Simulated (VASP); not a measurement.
# Ca (P6_3/mmc) in VASP: single point with PBE

Aim: the single point of Ca with PBE.

Program: VASP 6.6.1. These are calculated values, not measurements. Logs are shortened: lines on timing, memory, paths and dates and some standing lists are left out, and cuts for length are marked.

### 1 The cell of the first run

The structure is hexagonal, space group P6_3/mmc (No. 194). Conventional cell: a = 3.544 Å, b = 3.544 Å, c = 5.853 Å, α = 90.00°, β = 90.00°, γ = 120.00°. Ca (site symmetry -6m2) has 12 Ca at 3.54 to 3.57 Å within 4.7 Å.

This isn't the form of Ca at room conditions, which is fcc.

### 2 Single point, PBE (31.84 Å³/atom)

Contents of INCAR:

```
SYSTEM = Ca
  PREC = Accurate
  ENCUT = 520
  EDIFF = 1E-7
  ISMEAR = -1
  SIGMA = 0.1
  LREAL = .FALSE.
  LASPH = .TRUE.
  NELM = 100
  ALGO = Normal
  ISIF = 2
  LWAVE = .FALSE.
  LCHARG = .TRUE.
  GGA = PE
  LELF = .TRUE.
  LVHAR = .TRUE.
  NBANDS = 17
```

Contents of KPOINTS:

```
Automatic mesh
0
G
  11 11 6
  0 0 0
```

Contents of POSCAR:

```
Ca
1.0
    3.5442946187      0.0000000000      0.0000000000
   -1.7721473093      3.0694491783      0.0000000000
    0.0000000000      0.0000000000      5.8525781239
Ca
2
Direct
    0.3333333333      0.6666666667      0.2500000000
    0.6666666667      0.3333333333      0.7500000000
```

Potentials or basis: VASP PAW PBE potentials, release 64 (Ca_sv).

Command:

```bash
$ cat potpaw_PBE.64/Ca_sv/POTCAR > POTCAR
$ mpirun -np 1 vasp_std > vasp.out
```

OUTCAR:

```text
SYSTEM = Ca
   PREC = Accurate
   ENCUT = 520
   EDIFF = 1E-7
   ISMEAR = -1
   LREAL = .FALSE.
   LASPH = .TRUE.
   NELM = 100
   ISIF = 2
   GGA = PE

 ion  position               nearest neighbor table
   1  0.333  0.667  0.250-
   2  0.667  0.333  0.750-

  LATTYP: Found a hexagonal cell.
 ALAT       =     3.5442946187
 C/A-ratio  =     1.6512673899

  Lattice vectors:

 A1 = (   3.5442946187,   0.0000000000,   0.0000000000)
 A2 = (  -1.7721473093,   3.0694491783,   0.0000000000)
 A3 = (   0.0000000000,   0.0000000000,   5.8525781239)

Analysis of symmetry for initial positions (statically):
=====================================================================
 Subroutine PRICEL returns:
 Original cell was already a primitive cell.

 Routine SETGRP: Setting up the symmetry group for a
 hexagonal supercell.

 Subroutine GETGRP returns: Found 24 space group operations
 (whereof 12 operations were pure point group operations)
 out of a pool of 24 trial point group operations.

The static configuration has the point symmetry D_3d.
 The point group associated with its full space group is D_6h.

Analysis of symmetry for dynamics (positions and initial velocities):
=====================================================================
 Subroutine PRICEL returns:
 Original cell was already a primitive cell.

 Routine SETGRP: Setting up the symmetry group for a
 hexagonal supercell.

 Subroutine GETGRP returns: Found 24 space group operations
 (whereof 12 operations were pure point group operations)
 out of a pool of 24 trial point group operations.

The dynamic configuration has the point symmetry D_3d.
 The point group associated with its full space group is D_6h.

 Subroutine INISYM returns: Found 24 space group operations
 (whereof 12 operations are pure point group operations),
 and found     1 'primitive' translations

----------------------------------------------------------------------------------------

                                     Primitive cell

  volume of cell :      63.6704

  direct lattice vectors                    reciprocal lattice vectors
     3.544294619  0.000000000  0.000000000     0.282143588  0.162895676  0.000000000
    -1.772147309  3.069449178  0.000000000     0.000000000  0.325791353  0.000000000
     0.000000000  0.000000000  5.852578124     0.000000000  0.000000000  0.170864870

  length of vectors
     3.544294619  3.544294619  5.852578124     0.325791353  0.325791353  0.170864870

  position of ions in fractional coordinates (direct lattice)
     0.333333333  0.666666667  0.250000000
     0.666666667  0.333333333  0.750000000

  ion indices of the primitive-cell ions
   primitive index   ion index
                 1           1
                 2           2

----------------------------------------------------------------------------------------

 KPOINTS: Automatic mesh

Automatic generation of k-mesh.
 Grid dimensions read from file:
 generate k-points for:   11   11    6

 Generating k-lattice:

  Cartesian coordinates                     Fractional coordinates (reciprocal lattice)
     0.025649417  0.014808698  0.000000000     0.090909091  0.000000000  0.000000000
     0.000000000  0.029617396  0.000000000     0.000000000  0.090909091  0.000000000
     0.000000000  0.000000000  0.028477478     0.000000000  0.000000000  0.166666667

  Length of vectors
     0.029617396  0.029617396  0.028477478

  Shift w.r.t. Gamma in fractional coordinates (k-lattice)
     0.000000000  0.000000000  0.000000000

 Subroutine IBZKPT returns following result:
 ===========================================

 Found     64 irreducible k-points:

 Following reciprocal coordinates:
            Coordinates               Weight
  0.000000  0.000000  0.000000      1.000000
  0.090909  0.000000  0.000000      6.000000
  0.181818  0.000000  0.000000      6.000000
  0.272727 -0.000000  0.000000      6.000000
  0.363636  0.000000  0.000000      6.000000
  0.454545  0.000000  0.000000      6.000000
[... 16 lines left out ...]
  0.090909  0.090909  0.166667     12.000000
  0.181818  0.090909  0.166667     24.000000
 [... further k-points ...]
   k-points           NKPTS =     64   k-points in BZ     NKDIM =     64   number of bands    NBANDS=     17
   number of dos      NEDOS =    301   number of ions     NIONS =      2
   total plane-waves  NPLWV =  37632
   dimension x,y,z NGX =    28 NGY =   28 NGZ =   48
   dimension x,y,z NGXF=    56 NGYF=   56 NGZF=   96
   ions per type =               2
   NGX,Y,Z   is equivalent  to a cutoff of  13.13, 13.13, 13.63 a.u.
   NGXF,Y,Z  is equivalent  to a cutoff of  26.27, 26.27, 27.27 a.u.
 SYSTEM =  Ca
   PREC   = accura    normal or accurate (medium, high low for compatibility)
   ISTART =      0    job   : 0-new  1-cont  2-samecut
   ICHARG =      2    charge: 1-file 2-atom 10-const
   ISPIN  =      1    spin polarized calculation?
   LNONCOLLINEAR =      F non collinear calculations
   LSORBIT =      F    spin-orbit coupling
   LASPH  =      T    aspherical Exc in radial PAW
   ENCUT  =  520.0 eV  38.22 Ry    6.18 a.u.   6.59  6.59 10.88*2*pi/ulx,y,z
   NELM   =    100;   NELMIN=  2; NELMDL= -5     # of ELM steps
   EDIFF  = 0.1E-06   stopping-criterion for ELM
   LREAL  =      F    real-space projection
   EDIFFG = 0.1E-05   stopping-criterion for IOM
   NSW    =      0    number of steps for IOM
   IBRION =     -1    ionic relax: 0-MD 1-quasi-New 2-CG
   NFREE  =      0    steps in history (QN), initial steepest desc. (CG)
   ISIF   =      2    stress and relaxation
   ISYM   =      2    0-nonsym 1-usesym 2-fastsym
   POTIM  = 0.5000    time-step for ionic-motion
   TEBEG  =    0.0;   TEEND  =   0.0 temperature during run
   PSTRESS=    0.0 pullay stress
   NELECT =      20.0000    total number of electrons
   NUPDOWN=      -1.0000    fix difference up-down
   EMIN   =  10.00;   EMAX   =-10.00  energy-range for DOS
   EFERMI =   0.00;   METHOD = LEGACY
   ISMEAR =    -1;   SIGMA  =   0.10  broadening in eV -4-tet -1-fermi 0-gaus
   EFERMI_NEDOS =   21; number of points for ismear=-14 and -15
   IALGO  =     38    algorithm
   IMIX   =      4    mixing-type and parameters
     AMIX     =   0.40;   BMIX     =  1.00
     AMIX_MAG =   1.60;   BMIX_MAG =  1.00
  volume/ion in A,a.u.               =      31.84       214.83
  Fermi-wavevector in a.u.,A,eV,Ry     =   1.112856  2.102993 16.850117  1.238449
  Thomas-Fermi vector in A             =   2.249435
   LORBIT       =      0    0 simple, 1 ext, 2 COOP (PROOUT), +10 PAW based schemes
   GGA     = PE    functional components
   LHFCALC =     F    Hartree Fock is set to
   AEXX    =    0.0000 exact exchange contribution
   IVDW    =     0    specifies the selected vdW correction
   LEPSILON=     F    determine dielectric tensor
   LRPA    =     F    only Hartree local field effects (RPA)
 non-spin polarized calculation
  energy-cutoff  :      520.00
  volume of cell :       63.67
 maximum number of plane-waves:      1761
 NGX is ok and might be reduce to    28

 number of electron      20.0000000 magnetization

 Free energy of the ion-electron system (eV)
  ---------------------------------------------------
  ext. energy  EPLUGINS =         0.00000000
  ---------------------------------------------------
  free energy    TOTEN  =        -3.46375076 eV

  energy without entropy =       -3.38489398  energy(sigma->0) =       -3.42432237

 E-fermi :   3.2341     XC(G=0):  -8.6601

 val. band max:        3.2283577166   @ k =   0.3636   0.0909   0.0000
 cond. band min:       3.2486820825   @ k =   0.3636   0.0909   0.0000
 fundamental gap:      0.0203243659
 Fermi energy:         3.2340641344

 k-point     1 :       0.0000    0.0000    0.0000
  band No.  band energies     occupation
      1     -38.1650      2.00000
      2     -38.1181      2.00000
      3     -19.3631      2.00000
      4     -19.0557      2.00000
      5     -19.0557      2.00000
      6     -19.0104      2.00000
[... 9 lines left out ...]
     16       6.3180      0.00000
     17       6.8920      0.00000

 k-point     2 :       0.0909    0.0000    0.0000
  band No.  band energies     occupation
      1     -38.1614      2.00000
      2     -38.1163      2.00000
      3     -19.3530      2.00000
      4     -19.0793      2.00000
      5     -19.0629      2.00000
      6     -19.0348      2.00000
[... 9 lines left out ...]
     16       6.4445      0.00000
     17       6.6779      0.00000

 k-point     3 :       0.1818    0.0000    0.0000
  band No.  band energies     occupation
      1     -38.1517      2.00000
      2     -38.1115      2.00000
      3     -19.3244      2.00000
      4     -19.1429      2.00000
      5     -19.0987      2.00000
      6     -19.0816      2.00000
[... 9 lines left out ...]
     16       6.4213      0.00000
     17       6.4771      0.00000

 k-point     4 :       0.2727   -0.0000    0.0000
  band No.  band energies     occupation
      1     -38.1385      2.00000
      2     -38.1057      2.00000
      3     -19.2828      2.00000
      4     -19.2269      2.00000
      5     -19.1792      2.00000
      6     -19.1053      2.00000
[... 9 lines left out ...]
     16       6.8671      0.00000
     17       7.0084      0.00000
[... 343 lines left out ...]
      1     -38.1153      2.00000
      2     -38.1010      2.00000
      3     -19.3599      2.00000
      4     -19.3068      2.00000
      5     -19.1781      2.00000
      6     -19.1335      2.00000
[... 9 lines left out ...]
     16       8.0197      0.00000
     17       8.2398      0.00000

 k-point    23 :       0.0909    0.0909    0.1667
  band No.  band energies     occupation
      1     -38.1520      2.00000
      2     -38.1158      2.00000
      3     -19.3154      2.00000
      4     -19.1123      2.00000
      5     -19.0991      2.00000
      6     -19.0670      2.00000
[... 9 lines left out ...]
     16       6.4870      0.00000
     17       6.8296      0.00000

 k-point    24 :       0.1818    0.0909    0.1667
  band No.  band energies     occupation
      1     -38.1410      2.00000
      2     -38.1101      2.00000
      3     -19.2912      2.00000
      4     -19.1776      2.00000
      5     -19.1624      2.00000
      6     -19.0928      2.00000
[... 9 lines left out ...]
     16       6.6701      0.00000
     17       6.9505      0.00000

 [... further k-points ...]
[... 5 lines left out ...]
  --------------------------------------------------------------------------------------
  -------------------------------------------------------------------------------------
  Total        3.0647140      3.0647140      3.1477282      0.0000000     -0.0000000      0.0000000
  in kB       77.1192943     77.1192943     79.2082323      0.0000000     -0.0000000      0.0000000
  external PRESSURE =      77.8156070 kB  Pullay stress =       0.0000000 kB

 VOLUME and BASIS-vectors are now :
 -----------------------------------------------------------------------------
  energy-cutoff  :      520.00
  volume of cell :       63.67
      direct lattice vectors                 reciprocal lattice vectors
     3.544294619  0.000000000  0.000000000     0.282143588  0.162895676  0.000000000
    -1.772147309  3.069449178  0.000000000     0.000000000  0.325791353  0.000000000
     0.000000000  0.000000000  5.852578124     0.000000000  0.000000000  0.170864870

 POSITION                                       TOTAL-FORCE (eV/Angst)
 -----------------------------------------------------------------------------------
     -0.00000      2.04630      1.46314         0.000000     -0.000000      0.000000
      1.77215      1.02315      4.38943        -0.000000      0.000000      0.000000
 -----------------------------------------------------------------------------------
    total drift:                               -0.000000      0.000000     -0.000000

  FREE ENERGIE OF THE ION-ELECTRON SYSTEM (eV)
  ---------------------------------------------------
  free  energy   TOTEN  =        -3.4637507606 eV

  energy  without entropy=       -3.3848939780  energy(sigma->0) =       -3.42432237
```

Wall time 66 s (1 thread of Intel Xeon Platinum 8259CL at 2.50GHz (Skylake/Cascade Lake), shared host); peak memory 0.21 GiB.

Results:

* Free energy: -3.4638 eV
* Pressure: 7.8 GPa
* Band gap on the k mesh: zero (bands 10 and 11 overlap by 0.17 eV)

Levels at points of the mesh, in eV from the Fermi level:
| k point | band 6 | band 7 | band 8 | band 9 | band 10 | band 11 | band 12 | band 13 | band 14 | band 15 |
| --- | --- | --- | --- | --- | --- | --- | --- | --- | --- | --- |
| (0.00, 0.00, 0.00) | -22.24 | -22.24 | -22.23 | -4.52 | -1.18 | 0.11 | 2.60 | 2.66 | 2.66 | 3.08 |
| (0.00, 0.00, 0.50) | -22.27 | -22.27 | -22.27 | -3.26 | -3.26 | 1.53 | 1.53 | 2.66 | 2.66 | 2.66 |

Caveat: the cell stands under pressure.

The gap in the log of VASP goes by the Fermi energy; the results here count the filled bands.